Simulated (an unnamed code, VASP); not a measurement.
**Two plane-wave programs on Hf8Si13**

```
Hf Si
1.0
    -0.01269    0.02626    7.13628
    -7.40637    0.00222    0.01251
     1.85350   -7.06484   -0.02926
Hf Si
8 13
Cartesian
  -1.8928 -5.5604 0.8849
  -1.7198 -5.5868 4.4183
  -5.5361 -5.6058 0.8861
  -5.6958 -5.6080 4.4626
  0.0062 -1.3827 2.6493
  0.0267 -1.3857 6.2391
  -3.7116 -1.4475 2.6716
  -3.7532 -1.4389 6.2706
  -1.8868 -0.8067 4.4829
  -5.5383 -0.6769 0.9007
  -5.5316 -0.9030 4.4666
  -0.0296 -6.4773 2.5062
  -0.0365 -6.4922 6.3874
  -3.7001 -6.2075 2.7539
  -3.6873 -6.1889 6.1344
  0.0235 -3.4937 0.9021
  -0.0123 -3.4748 4.4532
  -3.7247 -3.5131 0.9188
  -1.8137 -3.4724 2.6514
  -5.6191 -3.5044 2.6704
  -5.5998 -3.5009 6.2406
```

Alike in both runs: task single point; functional PBEsol; k mesh 5 × 5 × 5; occupations gaussian, width 0.1 eV; no spin polarisation.

```csv
,VASP,unnamed code
version,VASP 6.6.1,unnamed code
potentials or method,"VASP PAW PBE potentials, release 64 (Hf_pv, Si)","scalar-relativistic, plane waves, PAW"
plane-wave cutoff (eV),500,420
valence electrons in the cell,132,260
```

|  | VASP | unnamed code | unnamed code less VASP |
| --- | --- | --- | --- |
| gap on the k mesh at the Fermi level (eV) | none | none | - |
| pressure (GPa) | 0.1 | 0.0 | -0.11 |
| traceless stress, the component that is largest in VASP (GPa) | 0.09 | 0.09 | -0.006 |
| rms of the force components (eV/Å) | 0.033 | 0.032 | -0.0013 |

VASP's potentials were made for PBE, not for PBEsol. Atom by atom the forces differ by 0.007 eV/Å (rms over components). A gap of «none» marks a metal or a gap that the smearing closes. The functional is the same, so the differences come from potentials, cutoffs and numerics. VASP's potentials hold 132 valence electrons a cell and the unnamed code's 260, so a difference there can come from the potentials and not from the codes.

Spin-orbit coupling is off throughout.

Cost of the runs:

|  | VASP | unnamed code |
| --- | --- | --- |
| wall time | not given | 89 s |
| run on | 1 core | 4 threads |
| processor | virtual AMD Turin | Intel Xeon 6975P-C (Granite Rapids) |
| launch command | `mpirun -np 1 vasp_std > vasp.out` | `dft run input.yaml --threads 4 --pin off --max-ram 9216MiB --backend cpu --events-out ev --progress --plain --runs-dir out` |

Each time is that of a single run on a host shared with other jobs, which can slow it. A time includes anything else that the run computed. The unnamed code was a development build. These times show the scale of the cost.
